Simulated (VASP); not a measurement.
# Ti2H (P-3m1) in VASP: single point with PBE

Aim: the single point of Ti2H with PBE.

All numbers are computed with VASP 6.6.1; they aren't measurements. Logs are shortened: lines on timing, memory, paths and dates and some standing lists are left out, and cuts for length are marked.

## 1. The cell of the first run

Symmetry: P-3m1, No. 164, trigonal system. The conventional cell has a = 3.946 Å, b = 3.946 Å, c = 2.572 Å, α = 90.00°, β = 90.00°, γ = 120.00°. Ti (site symmetry 3m) has 3 H at 2.28 Å and 5 Ti at 2.30 to 2.57 Å within 3.0 Å. Within 3.0 Å of H (site symmetry -3m) lie 6 Ti at 2.28 Å and 2 H at 2.57 Å.

The cell was built from a structure type or drawn by symmetry, and may not be a known phase.

## 2. Single point, PBE

INCAR

```
PREC = Accurate
ENCUT = 520
EDIFF = 1E-6
ISMEAR = 0
SIGMA = 0.1
LREAL = F
LASPH = T
NELM = 80
ALGO = Normal
ISIF = 2
LWAVE = F
LCHARG = T
GGA = PE
LELF = T
LVHAR = T
NBANDS = 20
```

KPOINTS

```
Automatic mesh
0
Gamma
  6 6 6
```

POSCAR

```
Ti2H
1.0
    3.9459179900      0.0000000000      0.0000000000
   -1.9729589900      3.4172652200      0.0000000000
    0.0000000000      0.0000000000      2.5722448400
Ti H
2 1
Direct
    0.3333333300      0.6666666700      0.4424764100
    0.6666666700      0.3333333300      0.5575235900
    0.0000000000      0.0000000000      0.5000000000
```

Potentials or basis: VASP PAW PBE potentials, release 64 (Ti_sv, H).

The run is started by

```console
cat potpaw_PBE.64/Ti_sv/POTCAR potpaw_PBE.64/H/POTCAR > POTCAR
mpirun -np 1 vasp_std > vasp.out
```

OUTCAR:

```text
PREC = Accurate
   ENCUT = 520
   EDIFF = 1E-6
   ISMEAR = 0
   LREAL = F
   LASPH = T
   NELM = 80
   ISIF = 2
   GGA = PE

 ion  position               nearest neighbor table
   1  0.333  0.667  0.442-   2 2.30   2 2.30   2 2.30
   2  0.667  0.333  0.558-   1 2.30   1 2.30   1 2.30
   3  0.000  0.000  0.500-

  LATTYP: Found a hexagonal cell.
 ALAT       =     3.9459179900
 C/A-ratio  =     0.6518748860

  Lattice vectors:

 A1 = (   3.9459179900,   0.0000000000,   0.0000000000)
 A2 = (  -1.9729589900,   3.4172652200,   0.0000000000)
 A3 = (   0.0000000000,   0.0000000000,   2.5722448400)

Analysis of symmetry for initial positions (statically):
=====================================================================
 Subroutine PRICEL returns:
 Original cell was already a primitive cell.

 Routine SETGRP: Setting up the symmetry group for a
 hexagonal supercell.

 Subroutine GETGRP returns: Found 12 space group operations
 (whereof 12 operations were pure point group operations)
 out of a pool of 24 trial point group operations.

The static configuration has the point symmetry D_3d.

Analysis of symmetry for dynamics (positions and initial velocities):
=====================================================================
 Subroutine PRICEL returns:
 Original cell was already a primitive cell.

 Routine SETGRP: Setting up the symmetry group for a
 hexagonal supercell.

 Subroutine GETGRP returns: Found 12 space group operations
 (whereof 12 operations were pure point group operations)
 out of a pool of 24 trial point group operations.

The dynamic configuration has the point symmetry D_3d.

 Subroutine INISYM returns: Found 12 space group operations
 (whereof 12 operations are pure point group operations),
 and found     1 'primitive' translations

----------------------------------------------------------------------------------------

                                     Primitive cell

  volume of cell :      34.6848

  direct lattice vectors                    reciprocal lattice vectors
     3.945917990  0.000000000  0.000000000     0.253426453  0.146315831  0.000000000
    -1.972958990  3.417265220  0.000000000     0.000000000  0.292631662  0.000000000
     0.000000000  0.000000000  2.572244840     0.000000000  0.000000000  0.388765480

  length of vectors
     3.945917990  3.945917987  2.572244840     0.292631662  0.292631662  0.388765480

  position of ions in fractional coordinates (direct lattice)
     0.333333330  0.666666670  0.442476410
     0.666666670  0.333333330  0.557523590
     0.000000000  0.000000000  0.500000000

  ion indices of the primitive-cell ions
   primitive index   ion index
                 1           1
                 2           2
                 3           3

----------------------------------------------------------------------------------------

 KPOINTS: Automatic mesh

Automatic generation of k-mesh.
 Grid dimensions read from file:
 generate k-points for:    6    6    6

 Generating k-lattice:

  Cartesian coordinates                     Fractional coordinates (reciprocal lattice)
     0.042237742  0.024385972  0.000000000     0.166666667 -0.000000000  0.000000000
     0.000000000  0.048771944  0.000000000     0.000000000  0.166666667  0.000000000
     0.000000000  0.000000000  0.064794247     0.000000000  0.000000000  0.166666667

  Length of vectors
     0.048771944  0.048771944  0.064794247

  Shift w.r.t. Gamma in fractional coordinates (k-lattice)
     0.000000000  0.000000000  0.000000000

 Subroutine IBZKPT returns following result:
 ===========================================

 Found     34 irreducible k-points:

 Following reciprocal coordinates:
            Coordinates               Weight
  0.000000  0.000000  0.000000      1.000000
  0.166667  0.000000  0.000000      6.000000
  0.333333  0.000000  0.000000      6.000000
  0.500000  0.000000  0.000000      3.000000
  0.166667  0.166667  0.000000      6.000000
  0.333333  0.166667  0.000000     12.000000
[... 16 lines left out ...]
  0.500000  0.000000  0.333333      6.000000
  0.166667  0.166667  0.333333     12.000000
 [... further k-points ...]
   k-points           NKPTS =     34   k-points in BZ     NKDIM =     34   number of bands    NBANDS=     20
   number of dos      NEDOS =    301   number of ions     NIONS =      3
   total plane-waves  NPLWV =  18000
   dimension x,y,z NGX =    30 NGY =   30 NGZ =   20
   dimension x,y,z NGXF=    60 NGYF=   60 NGZF=   40
   ions per type =               2   1
   NGX,Y,Z   is equivalent  to a cutoff of  12.64, 12.64, 12.93 a.u.
   NGXF,Y,Z  is equivalent  to a cutoff of  25.28, 25.28, 25.85 a.u.
 SYSTEM =  unknown system
   PREC   = accura    normal or accurate (medium, high low for compatibility)
   ISTART =      0    job   : 0-new  1-cont  2-samecut
   ICHARG =      2    charge: 1-file 2-atom 10-const
   ISPIN  =      1    spin polarized calculation?
   LNONCOLLINEAR =      F non collinear calculations
   LSORBIT =      F    spin-orbit coupling
   LASPH  =      T    aspherical Exc in radial PAW
   ENCUT  =  520.0 eV  38.22 Ry    6.18 a.u.   7.34  7.34  4.78*2*pi/ulx,y,z
   NELM   =     80;   NELMIN=  2; NELMDL= -5     # of ELM steps
   EDIFF  = 0.1E-05   stopping-criterion for ELM
   LREAL  =      F    real-space projection
   EDIFFG = 0.1E-04   stopping-criterion for IOM
   NSW    =      0    number of steps for IOM
   IBRION =     -1    ionic relax: 0-MD 1-quasi-New 2-CG
   NFREE  =      0    steps in history (QN), initial steepest desc. (CG)
   ISIF   =      2    stress and relaxation
   ISYM   =      2    0-nonsym 1-usesym 2-fastsym
   POTIM  = 0.5000    time-step for ionic-motion
   TEBEG  =    0.0;   TEEND  =   0.0 temperature during run
   PSTRESS=    0.0 pullay stress
   NELECT =      25.0000    total number of electrons
   NUPDOWN=      -1.0000    fix difference up-down
   EMIN   =  10.00;   EMAX   =-10.00  energy-range for DOS
   EFERMI =   0.00;   METHOD = LEGACY
   ISMEAR =     0;   SIGMA  =   0.10  broadening in eV -4-tet -1-fermi 0-gaus
   EFERMI_NEDOS =   21; number of points for ismear=-14 and -15
   IALGO  =     38    algorithm
   IMIX   =      4    mixing-type and parameters
     AMIX     =   0.40;   BMIX     =  1.00
     AMIX_MAG =   1.60;   BMIX_MAG =  1.00
  volume/ion in A,a.u.               =      11.56        78.02
  Fermi-wavevector in a.u.,A,eV,Ry     =   1.467828  2.773793 29.314009  2.154519
  Thomas-Fermi vector in A             =   2.583399
   LORBIT       =      0    0 simple, 1 ext, 2 COOP (PROOUT), +10 PAW based schemes
   GGA     = PE    functional components
   LHFCALC =     F    Hartree Fock is set to
   AEXX    =    0.0000 exact exchange contribution
   IVDW    =     0    specifies the selected vdW correction
   LEPSILON=     F    determine dielectric tensor
   LRPA    =     F    only Hartree local field effects (RPA)
 non-spin polarized calculation
 Gauss-broadening in eV      SIGMA  =   0.10
  energy-cutoff  :      520.00
  volume of cell :       34.68
 maximum number of plane-waves:       951
 NGX is ok and might be reduce to    30
   NGX = 15   NGY = 15   NGZ =  9

 number of electron      25.0000007 magnetization

 Free energy of the ion-electron system (eV)
  ---------------------------------------------------
  ext. energy  EPLUGINS =         0.00000000
  ---------------------------------------------------
  free energy    TOTEN  =       -15.48576315 eV

  energy without entropy =      -15.46565310  energy(sigma->0) =      -15.47570813

 E-fermi :   8.2378     XC(G=0): -11.6674

 val. band max:        8.2339772473   @ k =   0.5000   0.0000   0.5000
 cond. band min:       8.2471560106   @ k =   0.5000   0.0000   0.1667
 fundamental gap:      0.0131787633
 Fermi energy:         8.2377791783

 k-point     1 :       0.0000    0.0000    0.0000
  band No.  band energies     occupation
      1     -48.2405      2.00000
      2     -47.4989      2.00000
      3     -25.1079      2.00000
      4     -25.1079      2.00000
      5     -23.6378      2.00000
      6     -23.5319      2.00000
[... 12 lines left out ...]
     19      12.6381      0.00000
     20      12.7874      0.00000

 k-point     2 :       0.1667    0.0000    0.0000
  band No.  band energies     occupation
      1     -48.1986      2.00000
      2     -47.5448      2.00000
      3     -25.1514      2.00000
      4     -25.0397      2.00000
      5     -23.6255      2.00000
      6     -23.6127      2.00000
[... 12 lines left out ...]
     19      12.6853      0.00000
     20      13.7758      0.00000

 k-point     3 :       0.3333    0.0000    0.0000
  band No.  band energies     occupation
      1     -48.0897      2.00000
      2     -47.6620      2.00000
      3     -25.2313      2.00000
      4     -24.8802      2.00000
      5     -23.8134      2.00000
      6     -23.5557      2.00000
[... 12 lines left out ...]
     19      12.7651      0.00000
     20      13.9868      0.00000

 k-point     4 :       0.5000    0.0000    0.0000
  band No.  band energies     occupation
      1     -48.0012      2.00000
      2     -47.7545      2.00000
      3     -25.2684      2.00000
      4     -24.7801      2.00000
      5     -23.9244      2.00000
      6     -23.5119      2.00000
[... 12 lines left out ...]
     19      12.3935      0.00000
     20      12.8553      0.00000

 k-point     5 :       0.1667    0.1667    0.0000
  band No.  band energies     occupation
      1     -48.1218      2.00000
      2     -47.6278      2.00000
      3     -25.2310      2.00000
      4     -24.8956      2.00000
      5     -23.7866      2.00000
      6     -23.5736      2.00000
[... 12 lines left out ...]
     19      12.7353      0.00000
     20      13.8743      0.00000
[... 353 lines left out ...]
      6     -24.1557      2.00000
[... 12 lines left out ...]
     19      12.4873      0.00000
     20      14.4678      0.00000

 k-point    22 :       0.0000    0.3333    0.3333
  band No.  band energies     occupation
      1     -47.9646      2.00000
      2     -47.5520      2.00000
      3     -25.0988      2.00000
      4     -24.8125      2.00000
      5     -24.3392      2.00000
      6     -24.1624      2.00000
[... 12 lines left out ...]
     19      12.5192      0.00000
     20      14.2825      0.00000

 k-point    23 :       0.5000    0.0000    0.3333
  band No.  band energies     occupation
      1     -47.8792      2.00000
      2     -47.6412      2.00000
      3     -25.1342      2.00000
      4     -24.7310      2.00000
      5     -24.2677      2.00000
      6     -24.2338      2.00000
[... 12 lines left out ...]
     19      12.6171      0.00000
     20      13.7976      0.00000

 k-point    24 :       0.1667    0.1667    0.3333
  band No.  band energies     occupation
      1     -47.9956      2.00000
      2     -47.5191      2.00000
      3     -25.0986      2.00000
      4     -24.8213      2.00000
      5     -24.3729      2.00000
      6     -24.1291      2.00000
[... 12 lines left out ...]
     19      12.6058      0.00000
     20      14.3547      0.00000

 [... further k-points ...]

------------------------ aborting loop because EDIFF is reached ----------------------------------------

  FORCE on cell =-STRESS in cart. coord.  units (eV):
  Direction    XX          YY          ZZ          XY          YZ          ZX
  --------------------------------------------------------------------------------------
  -------------------------------------------------------------------------------------
  Total        4.8734421      4.8734421      3.4232241      0.0000000     -0.0000000     -0.0000000
  in kB      225.1165079    225.1165078    158.1273020      0.0000003     -0.0000000     -0.0000000
  external PRESSURE =     202.7867726 kB  Pullay stress =       0.0000000 kB

 VOLUME and BASIS-vectors are now :
 -----------------------------------------------------------------------------
  energy-cutoff  :      520.00
  volume of cell :       34.68
      direct lattice vectors                 reciprocal lattice vectors
     3.945917990  0.000000000  0.000000000     0.253426453  0.146315831  0.000000000
    -1.972958990  3.417265220  0.000000000     0.000000000  0.292631662  0.000000000
     0.000000000  0.000000000  2.572244840     0.000000000  0.000000000  0.388765480

 POSITION                                       TOTAL-FORCE (eV/Angst)
 -----------------------------------------------------------------------------------
     -0.00000      2.27818      1.13816         0.000000      0.000000     -1.219042
      1.97296      1.13909      1.43409        -0.000000      0.000000      1.219042
      0.00000      0.00000      1.28612         0.000000      0.000000     -0.000000
 -----------------------------------------------------------------------------------
    total drift:                               -0.000000      0.000000      0.000000

  FREE ENERGIE OF THE ION-ELECTRON SYSTEM (eV)
  ---------------------------------------------------
  free  energy   TOTEN  =       -15.4857631511 eV

  energy  without entropy=      -15.4656530990  energy(sigma->0) =      -15.47570813
```

Wall time 24 s (1 thread of AMD EPYC 7R43 (Zen 3), shared host); peak memory 0.12 GiB.

What came out:

| Property | Result |
| --- | --- |
| Free energy | -15.4858 eV |
| Pressure | 20.3 GPa |
| Largest force | 1.219 eV/Å |
| Band gap on the k mesh | zero (an odd number of electrons rules out a gap without spin polarisation) |

Forces on the atoms (eV/Å):
```
Ti   0.000  0.000 -1.219
Ti   0.000  0.000  1.219
H    0.000  0.000  0.000
```

Caveat: the k points lie up to 0.41 Å⁻¹ apart, too coarse for converged energies and pressures of a metal; forces of over 1 eV/Å act on the atoms, so gaps and moduli don't describe the material at rest.
